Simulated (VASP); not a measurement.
The system is Au.

```
Au
1.0
     0.00000    2.07491    2.07491
     2.07491    0.00000    2.07491
     2.07491    2.07491    0.00000
Au
1
Direct
  0.00000 0.00000 0.00000
```

```yaml
Program: VASP 6.6.1
Task: relaxation of cell and atoms
Functional: PBE
Dispersion: D3(BJ)
Potentials_or_basis: VASP PAW PBE potentials, release 64 (Au)
Cutoff: 650 eV
k_mesh: 15 × 15 × 15
Occupations: methfessel-paxton of order 2, width 0.05 eV
Spin: no spin polarisation
```

At the start: pressure -5.3 GPa; volume 17.87 Å³/atom.

Problem. Where does the relaxation end?

Solution. Over 8 steps the energy falls by 10.8 meV/atom and the volume is 17.24 Å³/atom (-3.5 %); space group Fm-3m (No. 225, to 0.1 Å) before and after.

The path:
```csv
step,energy change (eV),largest force (eV/Å),pressure (GPa),volume (Å³)
1,0.0000,0.0000,-5.26,17.87
2,0.0124,0.0000,9.33,16.39
3,-0.0108,0.0000,-0.06,17.24
4,-0.0108,0.0000,0.06,17.23
5,-0.0108,0.0000,-0.07,17.24
6,-0.0108,0.0000,0.01,17.24
7,-0.0108,0.0000,0.01,17.24
8,-0.0108,0.0000,0.01,17.24
```

Final structure:
```
Au
1.0
     0.00000    2.05022    2.05022
     2.05022    0.00000    2.05022
     2.05022    2.05022    0.00000
Au
1
Direct
  0.00000 0.00000 0.00000
```

Timing: the PBE+D3(BJ) cell relaxation behind this took 4.7 min (wall time) on one MPI rank of AMD EPYC 7571. Command: `mpirun -np 1 vasp_std > vasp.out`. The host was shared, so the time is rough.
